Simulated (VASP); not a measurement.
Write the native input for VASP 6.6.1 that does the following.

```yaml
Task: single point
Functional: PBE
Potentials_or_basis: VASP PAW PBE potentials, release 64 (Mg, Te)
Cutoff: 600 eV
k_mesh: 4 × 4 × 2
Occupations: gaussian, width 0.1 eV
Spin: no spin polarisation
Dipole_correction: no
Further_INCAR_settings: ALGO = Normal; EDIFF = 1e-06; NBANDS = 20
```

The structure of Mg5Te2 lies in POSCAR:

```
Mg5Te2
1.0
    4.5359200313      0.0000000000      0.0000000000
    0.0000000000      4.5359200313      0.0000000000
    0.0000000000      0.0000000000      8.8244808504
Mg Te
5 2
Direct
    0.0000000000      0.5000000000      0.7373863229
    0.5000000000      0.0000000000      0.7373863229
    0.0000000000      0.5000000000      0.2626136771
    0.5000000000      0.0000000000      0.2626136771
    0.0000000000      0.0000000000      0.0000000000
    0.5000000000      0.5000000000      0.0000000000
    0.5000000000      0.5000000000      0.5000000000
```

The cell was generated, and may not be a known phase.

The input as run:

INCAR

```
SYSTEM = Mg5Te2
PREC = Accurate ; ENCUT = 600
EDIFF = 1E-6 ; ISMEAR = 0
SIGMA = 0.1 ; LREAL = .False.
LASPH = .True. ; NELM = 120
ALGO = Normal ; ISIF = 2
LWAVE = .False. ; LCHARG = .False.
GGA = PE ; NBANDS = 20
GGA_COMPAT = .False.
```

KPOINTS

```
Automatic mesh
0
Gamma
  4 4 2
  0 0 0
```

Potentials or basis: VASP PAW PBE potentials, release 64 (Mg, Te).

The run is started by

```bash
$ cat potpaw_PBE.64/Mg/POTCAR potpaw_PBE.64/Te/POTCAR > POTCAR
$ mpirun -np 1 vasp_std > vasp.out
```

Results of the run:

- Pressure: 0.1 GPa
- Largest force: 0.063 eV/Å
- Band gap on the k mesh: zero (bands 11 and 12 overlap by 1.88 eV)

Caveat: spin-orbit coupling is left out, which moves the levels of the heavy elements.

It took 59 s on 1 thread of Intel(R) Xeon(R) Processor (Emerald Rapids), on a shared host, peak memory 0.31 GiB.
